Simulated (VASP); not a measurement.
A run of VASP 6.6.1:

Contents of INCAR:

```
SYSTEM = WS2
ALGO = Normal
DIPOL = 0.5 0.5 0.421
EDIFF = 1E-6
ENCUT = 400
GGA = PE
GGA_COMPAT = .FALSE.
IDIPOL = 3
ISIF = 2
ISMEAR = 0
IVDW = 12
LASPH = .TRUE.
LCHARG = .FALSE.
LDIPOL = .TRUE.
LREAL = .FALSE.
LWAVE = .FALSE.
NBANDS = 35
NELM = 120
NELMDL = -8
PREC = Accurate
SIGMA = 0.05
```

File KPOINTS:

```
k-points
0
G
  9 9 1
  0 0 0
```

File POSCAR:

```
WS2
1.0
    3.1595945778      0.0000000000      0.0000000000
   -1.5797972889      2.7362891701      0.0000000000
    0.0000000000      0.0000000000     23.8037625957
W S
2 4
Direct
    0.0000000000      0.0000000000      0.2552512707
    0.6666666667     -0.6666666667      0.5867905080
    0.3333333333      0.6666666667      0.3214567977
    0.3333333333      0.6666666667      0.1890457436
    1.0000000000      0.0000000000      0.6529960351
    1.0000000000      0.0000000000      0.5205849810
```

Potentials or basis: VASP PAW PBE potentials, release 64 (W_sv, S).

The run is started by

```sh
$ cat potpaw_PBE.64/W_sv/POTCAR potpaw_PBE.64/S/POTCAR > POTCAR
$ mpirun -np 1 vasp_std > vasp.out
```

Hardware: 1 thread of Intel(R) Xeon(R) Platinum 8559C (Emerald Rapids) (shared host).

Problem. How long does it take, and how much memory?

Solution. Run time: 55 s on 1 thread of Intel(R) Xeon(R) Platinum 8559C (Emerald Rapids), with other jobs on the host, peak memory 0.3 GiB. Counts: scf iterations 26, k points 12.
